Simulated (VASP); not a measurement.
# CmAs3: single point with PBE

CmAs3:

```
Cm As
1.0
     4.37245    0.00000    0.00000
     0.00000    4.37245    0.00000
     0.00000    0.00000    4.37245
Cm As
1 3
Direct
  0.00000 0.00000 0.00000
  0.00000 0.50000 0.50000
  0.50000 0.50000 0.00000
  0.50000 0.00000 0.50000
```

```
Program             : VASP 6.6.1
Task                : single point
Functional          : PBE
Potentials or basis : VASP PAW PBE potentials, release 64 (Cm, As)
Cutoff              : 520 eV
k mesh              : 8 × 8 × 8
Occupations         : gaussian, width 0.05 eV
Spin                : collinear spin
Starting moments    : [7.21, 0.0, 0.0, 0.0] μB
```

| Property | Result |
| --- | --- |
| Pressure | -4.7 GPa |
| Net moment | 0.65 μB per cell |
| Site moments | Cm +0.74; As -0.02 μB |
| Valence electrons inside the program's atomic spheres | Cm 16.36; As 2.66 |

Levels at points of the mesh, in eV from the Fermi level:
Spin up:
| k point | band 15 | band 16 | band 17 | band 18 | band 19 | band 20 |
| --- | --- | --- | --- | --- | --- | --- |
| (0.00, 0.00, 0.00) | 0.22 | 0.22 | 0.35 | 1.29 | 1.29 | 1.29 |
| (0.50, 0.00, 0.00) | -0.64 | -0.42 | -0.42 | 0.22 | 0.27 | 0.47 |
| (0.50, 0.50, 0.00) | -0.81 | -0.30 | -0.30 | 0.06 | 0.31 | 0.31 |
| (0.50, 0.50, 0.50) | -0.03 | -0.03 | -0.03 | 0.50 | 1.27 | 3.59 |
Spin down:
```
           k point  band 14  band 15  band 16  band 17  band 18  band 19
(0.00, 0.00, 0.00)    -0.64     0.09     0.09     0.09     1.54     1.87
(0.50, 0.00, 0.00)    -1.07    -0.69     0.09     0.09     0.13     0.83
(0.50, 0.50, 0.00)    -1.32    -0.13    -0.13    -0.13    -0.07     0.65
(0.50, 0.50, 0.50)    -0.16    -0.16     0.32     0.32     0.32     1.32
```

Wall time 3.9 min on 1 thread of Intel(R) Xeon(R) Platinum 8559C (Emerald Rapids) (shared host), peak memory 0.34 GiB.

Caveat: the magnetic or orbital state may not be the lowest; the cell stands under tension; spin-orbit coupling is left out, which moves the levels of the heavy elements.
